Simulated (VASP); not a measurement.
# ZnSn (Pm-3m) in VASP: single point with PBE

Aim: the single point of ZnSn with PBE.

All numbers are computed with VASP 6.6.1; they aren't measurements. Logs are shortened: lines on timing, memory, paths and dates and some standing lists are left out, and cuts for length are marked.

## Step 1: The cell of the first run

Symmetry: Pm-3m, No. 221, cubic system. Conventional cell: a = 3.366 Å, b = 3.366 Å, c = 3.366 Å, α = 90.00°, β = 90.00°, γ = 90.00°. Within 3.8 Å of Sn (site symmetry m-3m) lie 8 Zn at 2.91 Å and 6 Sn at 3.37 Å. Zn (site symmetry m-3m) has 8 Sn at 2.91 Å and 6 Zn at 3.37 Å within 3.8 Å.

## Step 2: Single point, PBE

Contents of INCAR:

```
SYSTEM = ZnSn
PREC = Accurate
ENCUT = 500
EDIFF = 1E-6
ISMEAR = -1
SIGMA = 0.1
LREAL = .False.
LASPH = .True.
NELM = 120
ALGO = Normal
ISIF = 2
LWAVE = .False.
LCHARG = .True.
GGA = PE
LELF = .True.
LVHAR = .True.
NBANDS = 20
GGA_COMPAT = .False.
```

Contents of KPOINTS:

```
Automatic mesh
0
Gamma
  10 10 10
  0 0 0
```

Contents of POSCAR:

```
ZnSn
1.0
    3.3659480000      0.0000000000      0.0000000000
    0.0000000000      3.3659480000      0.0000000000
    0.0000000000      0.0000000000      3.3659480000
Sn Zn
1 1
Direct
    0.0000000000      0.0000000000      0.0000000000
    0.5000000000      0.5000000000      0.5000000000
```

Potentials or basis: VASP PAW PBE potentials, release 64 (Sn_d, Zn).

The run is started by

```bash
$ cat potpaw_PBE.64/Sn_d/POTCAR potpaw_PBE.64/Zn/POTCAR > POTCAR
$ mpirun -np 1 vasp_std > vasp.out
```

OUTCAR:

```text
SYSTEM = ZnSn
   PREC = Accurate
   ENCUT = 500
   EDIFF = 1E-6
   ISMEAR = -1
   LREAL = .False.
   LASPH = .True.
   NELM = 120
   ISIF = 2
   GGA = PE

 ion  position               nearest neighbor table
   1  0.000  0.000  0.000-   2 2.91   2 2.91   2 2.91   2 2.91   2 2.91   2 2.91   2 2.91   2 2.91

   2  0.500  0.500  0.500-   1 2.91   1 2.91   1 2.91   1 2.91   1 2.91   1 2.91   1 2.91   1 2.91

  LATTYP: Found a simple cubic cell.
 ALAT       =     3.3659480000

  Lattice vectors:

 A1 = (   3.3659480000,   0.0000000000,   0.0000000000)
 A2 = (   0.0000000000,   3.3659480000,   0.0000000000)
 A3 = (   0.0000000000,   0.0000000000,   3.3659480000)

Analysis of symmetry for initial positions (statically):
=====================================================================
 Subroutine PRICEL returns:
 Original cell was already a primitive cell.

 Routine SETGRP: Setting up the symmetry group for a
 simple cubic supercell.

 Subroutine GETGRP returns: Found 48 space group operations
 (whereof 48 operations were pure point group operations)
 out of a pool of 48 trial point group operations.

The static configuration has the point symmetry O_h .

Analysis of symmetry for dynamics (positions and initial velocities):
=====================================================================
 Subroutine PRICEL returns:
 Original cell was already a primitive cell.

 Routine SETGRP: Setting up the symmetry group for a
 simple cubic supercell.

 Subroutine GETGRP returns: Found 48 space group operations
 (whereof 48 operations were pure point group operations)
 out of a pool of 48 trial point group operations.

The dynamic configuration has the point symmetry O_h .

 Subroutine INISYM returns: Found 48 space group operations
 (whereof 48 operations are pure point group operations),
 and found     1 'primitive' translations

----------------------------------------------------------------------------------------

                                     Primitive cell

  volume of cell :      38.1349

  direct lattice vectors                    reciprocal lattice vectors
     3.365948000  0.000000000  0.000000000     0.297093122  0.000000000  0.000000000
     0.000000000  3.365948000  0.000000000     0.000000000  0.297093122  0.000000000
     0.000000000  0.000000000  3.365948000     0.000000000  0.000000000  0.297093122

  length of vectors
     3.365948000  3.365948000  3.365948000     0.297093122  0.297093122  0.297093122

  position of ions in fractional coordinates (direct lattice)
     0.000000000  0.000000000  0.000000000
     0.500000000  0.500000000  0.500000000

  ion indices of the primitive-cell ions
   primitive index   ion index
                 1           1
                 2           2

----------------------------------------------------------------------------------------

 KPOINTS: Automatic mesh

Automatic generation of k-mesh.
 Grid dimensions read from file:
 generate k-points for:   10   10   10

 Generating k-lattice:

  Cartesian coordinates                     Fractional coordinates (reciprocal lattice)
     0.029709312  0.000000000  0.000000000     0.100000000  0.000000000  0.000000000
     0.000000000  0.029709312  0.000000000     0.000000000  0.100000000  0.000000000
     0.000000000  0.000000000  0.029709312     0.000000000  0.000000000  0.100000000

  Length of vectors
     0.029709312  0.029709312  0.029709312

  Shift w.r.t. Gamma in fractional coordinates (k-lattice)
     0.000000000  0.000000000  0.000000000

 Subroutine IBZKPT returns following result:
 ===========================================

 Found     56 irreducible k-points:

 Following reciprocal coordinates:
            Coordinates               Weight
  0.000000  0.000000  0.000000      1.000000
  0.100000  0.000000  0.000000      6.000000
  0.200000  0.000000  0.000000      6.000000
  0.300000  0.000000  0.000000      6.000000
  0.400000  0.000000  0.000000      6.000000
  0.500000  0.000000  0.000000      3.000000
[... 16 lines left out ...]
  0.200000  0.100000  0.100000     24.000000
  0.300000  0.100000  0.100000     24.000000
 [... further k-points ...]
   k-points           NKPTS =     56   k-points in BZ     NKDIM =     56   number of bands    NBANDS=     20
   number of dos      NEDOS =    301   number of ions     NIONS =      2
   total plane-waves  NPLWV =  21952
   dimension x,y,z NGX =    28 NGY =   28 NGZ =   28
   dimension x,y,z NGXF=    56 NGYF=   56 NGZF=   56
   ions per type =               1   1
   NGX,Y,Z   is equivalent  to a cutoff of  13.83, 13.83, 13.83 a.u.
   NGXF,Y,Z  is equivalent  to a cutoff of  27.66, 27.66, 27.66 a.u.
 SYSTEM =  ZnSn
   PREC   = accura    normal or accurate (medium, high low for compatibility)
   ISTART =      0    job   : 0-new  1-cont  2-samecut
   ICHARG =      2    charge: 1-file 2-atom 10-const
   ISPIN  =      1    spin polarized calculation?
   LNONCOLLINEAR =      F non collinear calculations
   LSORBIT =      F    spin-orbit coupling
   LASPH  =      T    aspherical Exc in radial PAW
   ENCUT  =  500.0 eV  36.75 Ry    6.06 a.u.   6.14  6.14  6.14*2*pi/ulx,y,z
   NELM   =    120;   NELMIN=  2; NELMDL= -5     # of ELM steps
   EDIFF  = 0.1E-05   stopping-criterion for ELM
   LREAL  =      F    real-space projection
   EDIFFG = 0.1E-04   stopping-criterion for IOM
   NSW    =      0    number of steps for IOM
   IBRION =     -1    ionic relax: 0-MD 1-quasi-New 2-CG
   NFREE  =      0    steps in history (QN), initial steepest desc. (CG)
   ISIF   =      2    stress and relaxation
   ISYM   =      2    0-nonsym 1-usesym 2-fastsym
   POTIM  = 0.5000    time-step for ionic-motion
   TEBEG  =    0.0;   TEEND  =   0.0 temperature during run
   PSTRESS=    0.0 pullay stress
   NELECT =      26.0000    total number of electrons
   NUPDOWN=      -1.0000    fix difference up-down
   EMIN   =  10.00;   EMAX   =-10.00  energy-range for DOS
   EFERMI =   0.00;   METHOD = LEGACY
   ISMEAR =    -1;   SIGMA  =   0.10  broadening in eV -4-tet -1-fermi 0-gaus
   EFERMI_NEDOS =   21; number of points for ismear=-14 and -15
   IALGO  =     38    algorithm
   IMIX   =      4    mixing-type and parameters
     AMIX     =   0.40;   BMIX     =  1.00
     AMIX_MAG =   1.60;   BMIX_MAG =  1.00
  volume/ion in A,a.u.               =      19.07       128.67
  Fermi-wavevector in a.u.,A,eV,Ry     =   1.440871  2.722852 28.247195  2.076110
  Thomas-Fermi vector in A             =   2.559567
   LORBIT       =      0    0 simple, 1 ext, 2 COOP (PROOUT), +10 PAW based schemes
   GGA     = PE    functional components
   LHFCALC =     F    Hartree Fock is set to
   AEXX    =    0.0000 exact exchange contribution
   IVDW    =     0    specifies the selected vdW correction
   LEPSILON=     F    determine dielectric tensor
   LRPA    =     F    only Hartree local field effects (RPA)
 non-spin polarized calculation
  energy-cutoff  :      500.00
  volume of cell :       38.13
 maximum number of plane-waves:       992
 NGX is ok and might be reduce to    28

 number of electron      25.9999994 magnetization

 Free energy of the ion-electron system (eV)
  ---------------------------------------------------
  ext. energy  EPLUGINS =         0.00000000
  ---------------------------------------------------
  free energy    TOTEN  =        -4.48861490 eV

  energy without entropy =       -4.45630304  energy(sigma->0) =       -4.47245897

 E-fermi :   7.5314     XC(G=0): -11.3364

 val. band max:        7.5213524716   @ k =   0.4000   0.2000   0.1000
 cond. band min:       7.5776058390   @ k =   0.4000   0.4000   0.3000
 fundamental gap:      0.0562533674
 Fermi energy:         7.5313695089

 k-point     1 :       0.0000    0.0000    0.0000
  band No.  band energies     occupation
      1     -14.2056      2.00000
      2     -14.2056      2.00000
      3     -14.0483      2.00000
      4     -14.0483      2.00000
      5     -14.0483      2.00000
      6      -4.2908      2.00000
[... 12 lines left out ...]
     19      21.3413      0.00000
     20      21.3413      0.00000

 k-point     2 :       0.1000    0.0000    0.0000
  band No.  band energies     occupation
      1     -14.2047      2.00000
      2     -14.1917      2.00000
      3     -14.0530      2.00000
      4     -14.0530      2.00000
      5     -14.0478      2.00000
      6      -4.1531      2.00000
[... 12 lines left out ...]
     19      20.3757      0.00000
     20      20.4057      0.00000

 k-point     3 :       0.2000    0.0000    0.0000
  band No.  band energies     occupation
      1     -14.2021      2.00000
      2     -14.1551      2.00000
      3     -14.0651      2.00000
      4     -14.0651      2.00000
      5     -14.0462      2.00000
      6      -3.7415      2.00000
[... 12 lines left out ...]
     19      18.4490      0.00000
     20      18.6358      0.00000

 k-point     4 :       0.3000    0.0000    0.0000
  band No.  band energies     occupation
      1     -14.1989      2.00000
      2     -14.1099      2.00000
      3     -14.0799      2.00000
      4     -14.0799      2.00000
      5     -14.0443      2.00000
      6      -3.0655      2.00000
[... 12 lines left out ...]
     19      16.8428      0.00000
     20      18.3297      0.00000

 k-point     5 :       0.4000    0.0000    0.0000
  band No.  band energies     occupation
      1     -14.1963      2.00000
      2     -14.0919      2.00000
      3     -14.0919      2.00000
      4     -14.0732      2.00000
      5     -14.0428      2.00000
      6      -2.1697      2.00000
[... 12 lines left out ...]
     19      15.2560      0.00000
     20      16.9436      0.00000
[... 353 lines left out ...]
      6      -0.9079      2.00000
[... 12 lines left out ...]
     19      19.0957      0.00000
     20      19.0962      0.00000

 k-point    22 :       0.1000    0.1000    0.1000
  band No.  band energies     occupation
      1     -14.1832      2.00000
      2     -14.1832      2.00000
      3     -14.0573      2.00000
      4     -14.0573      2.00000
      5     -14.0572      2.00000
      6      -3.8793      2.00000
[... 12 lines left out ...]
     19      18.9085      0.00000
     20      18.9085      0.00000

 k-point    23 :       0.2000    0.1000    0.1000
  band No.  band energies     occupation
      1     -14.1808      2.00000
      2     -14.1463      2.00000
      3     -14.0702      2.00000
      4     -14.0697      2.00000
      5     -14.0558      2.00000
      6      -3.4722      2.00000
[... 12 lines left out ...]
     19      17.2153      0.00000
     20      18.8334      0.00000

 k-point    24 :       0.3000    0.1000    0.1000
  band No.  band energies     occupation
      1     -14.1778      2.00000
      2     -14.1007      2.00000
      3     -14.0862      2.00000
      4     -14.0850      2.00000
      5     -14.0540      2.00000
      6      -2.8079      2.00000
[... 12 lines left out ...]
     19      18.4851      0.00000
     20      20.3154      0.00000

 [... further k-points ...]

------------------------ aborting loop because EDIFF is reached ----------------------------------------

  FORCE on cell =-STRESS in cart. coord.  units (eV):
  Direction    XX          YY          ZZ          XY          YZ          ZX
  --------------------------------------------------------------------------------------
  -------------------------------------------------------------------------------------
  Total        2.6700151      2.6700151      2.6700151      0.0000000     -0.0000000      0.0000000
  in kB      112.1765518    112.1765518    112.1765518      0.0000000     -0.0000000      0.0000000
  external PRESSURE =     112.1765518 kB  Pullay stress =       0.0000000 kB

 VOLUME and BASIS-vectors are now :
 -----------------------------------------------------------------------------
  energy-cutoff  :      500.00
  volume of cell :       38.13
      direct lattice vectors                 reciprocal lattice vectors
     3.365948000  0.000000000  0.000000000     0.297093122  0.000000000  0.000000000
     0.000000000  3.365948000  0.000000000     0.000000000  0.297093122  0.000000000
     0.000000000  0.000000000  3.365948000     0.000000000  0.000000000  0.297093122

 POSITION                                       TOTAL-FORCE (eV/Angst)
 -----------------------------------------------------------------------------------
      0.00000      0.00000      0.00000         0.000000      0.000000      0.000000
      1.68297      1.68297      1.68297         0.000000      0.000000      0.000000
 -----------------------------------------------------------------------------------
    total drift:                                0.000000      0.000000      0.000000

  FREE ENERGIE OF THE ION-ELECTRON SYSTEM (eV)
  ---------------------------------------------------
  free  energy   TOTEN  =        -4.4886149049 eV

  energy  without entropy=       -4.4563030384  energy(sigma->0) =       -4.47245897
```

Wall time 35 s (1 thread of Intel Xeon (Emerald Rapids), shared host); peak memory 0.18 GiB.

Results:

- Free energy: -4.4886 eV
- Pressure: 11.2 GPa
- Band gap on the k mesh: zero (bands 13 and 14 overlap by 7.39 eV)

Levels at points of the mesh, in eV from the Fermi level:
```csv
k point,band 9,band 10,band 11,band 12,band 13,band 14,band 15,band 16,band 17,band 18
"(0.00, 0.00, 0.00)",-7.40,-7.40,-7.40,1.22,1.22,1.22,2.76,5.68,5.68,13.81
"(0.50, 0.00, 0.00)",-7.55,-7.55,-7.40,-6.59,4.60,4.60,6.18,6.18,6.30,6.50
"(0.50, 0.50, 0.00)",-7.48,-7.27,-5.05,-4.41,-4.41,-2.79,6.26,8.11,8.76,8.76
"(0.50, 0.50, 0.50)",-7.27,-7.27,-3.72,-0.83,-0.83,-0.83,-0.17,0.48,0.48,0.48
```

Caveat: the cell stands under pressure; spin-orbit coupling is left out, which moves the levels of the heavy elements.

The gap in the log of VASP goes by the Fermi energy; the results here count the filled bands.